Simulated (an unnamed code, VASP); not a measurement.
# Al2Cu in VASP and in the unnamed code

```xyz
6
Lattice="4.0880 0.0000 0.0000 0.0000 4.0880 2.8513 0.0000 -4.0880 2.8513" Properties=species:S:1:pos:R:3 pbc="T T T"
Al    2.0440    0.0000    4.2770
Al    2.0440    0.0000    1.4257
Al    0.0000    1.9190    1.4257
Al    0.0000   -1.9190    1.4257
Cu    0.0000    0.0000    2.8175
Cu    0.0000    0.0000    0.0338
```

Change from the starting cell: mode 18 (357.7 1/cm) frozen in, largest displacement +0.125 Å.

Alike in both runs: task single point; functional r2SCAN; k mesh 12 × 10 × 10; occupations gaussian, width 0.15 eV; no spin polarisation.

```csv
,VASP,unnamed code
version,VASP 6.6.1,unnamed code
potentials or method,"VASP PAW PBE potentials, release 64 (Al, Cu)","scalar-relativistic, plane waves, PAW"
plane-wave cutoff (eV),520,500
valence electrons in the cell,34,50
```

|  | VASP | unnamed code | unnamed code less VASP |
| --- | --- | --- | --- |
| gap on the k mesh at the Fermi level (eV) | none | none | - |
| pressure (GPa) | 1.1 | 1.2 | +0.11 |
| traceless stress, the component that is largest in VASP (GPa) | 0.84 | 0.82 | -0.015 |
| rms of the force components (eV/Å) | 0.645 | 0.644 | -0.0006 |

VASP's potentials were made for PBE, not for r2SCAN. Atom by atom the forces differ by 0.001 eV/Å (rms over components). A gap of «none» marks a metal or a gap that the smearing closes. With one functional, cell and mesh, what is left measures potentials, basis and numerics. VASP's potentials hold 34 valence electrons a cell and the unnamed code's 50, so a difference there can come from the potentials and not from the codes.

Time and hardware:

|  | VASP | unnamed code |
| --- | --- | --- |
| wall time | not given | 13 s |
| run on | 1 core | 2 threads |
| processor | Intel Xeon 6975P-C (Granite Rapids) | AMD EPYC 9R45 (Zen 5) |
| launch command | `mpirun -np 1 vasp_std > vasp.out` | `dft run input.yaml --threads 2 --pin off --max-ram 5120MiB --backend cpu --events-out ev --progress --plain --runs-dir out` |

Each run was timed once on a host shared with other jobs, which can slow it. A time includes anything else that the run computed. The unnamed code was a development build.
